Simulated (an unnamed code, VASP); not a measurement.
# C in VASP and in the unnamed code

```xyz
4
Lattice="2.5034 0.0000 0.0000 -1.2517 2.1680 0.0000 0.0000 0.0000 4.1272" Properties=species:S:1:pos:R:3 pbc="T T T"
C     0.0000    1.4453   -0.0011
C     1.2517    0.7227    2.0625
C     0.0000    1.4453    1.5446
C     1.2517    0.7227    3.6082
```

Change from the starting cell: strained cell.

Alike in both runs: functional r2SCAN; k mesh 9 × 9 × 6; occupations gaussian, width 0.02 eV; no spin polarisation.

The unnamed code relaxed the structure, and its values are those at the end. VASP's run is a single point on that final structure, the one shown.

|  | VASP | unnamed code |
| --- | --- | --- |
| version | VASP 6.6.1 | unnamed code |
| potentials or method | VASP PAW PBE potentials, release 64 (C_h) | scalar-relativistic, plane waves, PAW |
| plane-wave cutoff (eV) | 1430 | 500 |
| valence electrons in the cell | 16 | 16 |

```tsv
	VASP	unnamed code	unnamed code less VASP
gap on the k mesh at the Fermi level (eV)	3.56	3.57	+0.012
least direct gap on the mesh (eV)	5.11	5.12	+0.005
pressure (GPa)	4.1	4.7	+0.60
```

VASP's potentials were made for PBE, not for r2SCAN. The functional is the same, so the differences come from potentials, cutoffs and numerics. The unnamed code's warnings: stress scf threshold loose.

Time and hardware:

- unnamed code: 1.8 s of wall time on 4 threads of an Arm Neoverse V1, started by `dft run input.yaml --threads 4 --pin off --max-ram 10240MiB --backend cpu --events-out ev --progress --plain --runs-dir out`.

Each time is that of a single run on a shared host, so it is rough. The unnamed code's time covers its whole relaxation, of 2 steps. The unnamed code was a development build.
